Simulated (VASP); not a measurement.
Here is a VASP 6.6.1 calculation.

File INCAR:

```
  PREC = Accurate
  ENCUT = 600
  EDIFF = 1E-6
  ISMEAR = 0
  SIGMA = 0.1
  LREAL = False
  LASPH = True
  NELM = 200
  ALGO = Normal
  ISIF = 2
  LWAVE = False
  LCHARG = True
  GGA = PE
  LELF = True
  LVHAR = True
  NBANDS = 26
  GGA_COMPAT = False
  LMAXMIX = 6
```

KPOINTS

```
Automatic mesh
0
Gamma
  6 6 4
```

POSCAR

```
Tm3BF
1.0
    6.0653457511     -0.0000000034      0.0000000000
   -3.0326728726      5.2527435049      0.0000000000
    0.0000000000      0.0000000000      3.3806713898
Tm B F
3 1 1
Direct
    0.5000000000      0.0000000000      0.0000000000
    0.0000000000      0.5000000000      0.0000000000
    0.5000000000      0.5000000000      0.0000000000
    0.0000000000      0.0000000000      0.5000000000
    0.0000000000      0.0000000000      0.0000000000
```

Potentials or basis: VASP PAW PBE potentials, release 64 (Tm_3, B, F), 4f in core.

The run is started by

```bash
$ cat potpaw_PBE.64/Tm_3/POTCAR potpaw_PBE.64/B/POTCAR potpaw_PBE.64/F/POTCAR > POTCAR
$ mpirun -np 1 vasp_std > vasp.out
```

Q: Estimate the band gap on the k mesh.

A: Zero (an odd number of electrons rules out a gap without spin polarisation).

Q: What does it give for the pressure?

A: 0.2 GPa.

Stress tensor (GPa, compression positive):
```
0.31 0.00 0.00
0.00 0.31 0.00
0.00 0.00 0.07
```

Caveat: the k points lie up to 0.46 Å⁻¹ apart, too coarse for converged energies and pressures of a metal; spin-orbit coupling is left out, which moves the levels of the heavy elements; the 4f electrons are frozen in the core, so they carry no moment and show no levels; an odd number of electrons without spin polarisation forces a metal; a magnetic or distorted state may lie lower; the run has no spin polarisation. With open d or f shells a metallic result of PBE can be an artefact of self-interaction; +U or a hybrid may open a gap.

Run time: the PBE single point behind this (5 atoms in its input) took 54 s on one MPI rank of Intel Xeon Platinum 8488C (Sapphire Rapids). The host was shared with other jobs, which can slow a run.
